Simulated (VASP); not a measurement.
Runs of VASP 6.6.1 on Pt. The structure is that of space group P6_3/mmc (No. 194), or close to it. The cells are those of the table. This isn't the form of Pt at room conditions, which is fcc.

```tsv
task	cell	cutoff (eV)	gap on the mesh (eV)	pressure (GPa)
relaxation of shape and atoms at fixed volume	relaxed from a = 2.562, b = 2.562, c = 4.436 Å, angles 90.0, 90.0, 120.0°, 2 atoms	600	none	97.6
single point	a = 2.760, b = 2.760, c = 4.779 Å, angles 90.0, 90.0, 120.0°, 2 atoms	520	none	-0.5
relaxation of cell and atoms	relaxed from a = 2.816, b = 2.816, c = 4.562 Å, angles 90.0, 90.0, 120.0°, 2 atoms	600	none	0.0
relaxation of shape and atoms at fixed volume	relaxed from a = 2.665, b = 2.665, c = 4.614 Å, angles 90.0, 90.0, 120.0°, 2 atoms	600	none	33.3
relaxation of shape and atoms at fixed volume	relaxed from a = 2.450, b = 2.450, c = 4.243 Å, angles 90.0, 90.0, 120.0°, 2 atoms	600	none	221.9
single point	a = 2.676, b = 2.676, c = 4.575 Å, angles 90.0, 90.0, 120.0°, 2 atoms	520	none	(a)
relaxation of shape and atoms at fixed volume	relaxed from a = 2.328, b = 2.328, c = 4.031 Å, angles 90.0, 90.0, 120.0°, 2 atoms	600	none	470.2
```

Alike in all rows: level PBE; potentials or basis VASP PAW PBE potentials, release 64 (Pt); no spin polarisation; k mesh 15 × 15 × 8; smearing fermi-dirac 0.05 eV.

**Question.** Fill in the values left out.

**Answer.** (a) 33.2.

Caveats: spin-orbit coupling is left out, which moves the levels of the heavy elements; the cell stands under pressure (at least some runs).

A k mesh can miss the band edges, and the runs leave out spin-orbit coupling on Pt.

A gap of «none» marks levels without a gap at the run's occupations.

Wall times with 2 atoms in the input: PBE single point (2 runs), 53 to 54 s each; PBE cell relaxation (5 runs), 88 s to 3.6 min each. They ran on one MPI rank of Intel Xeon 6975P-C (Granite Rapids). Launch command: `mpirun -np 1 vasp_std > vasp.out`. Each time covers all that its run computed. The hosts were shared with other jobs.
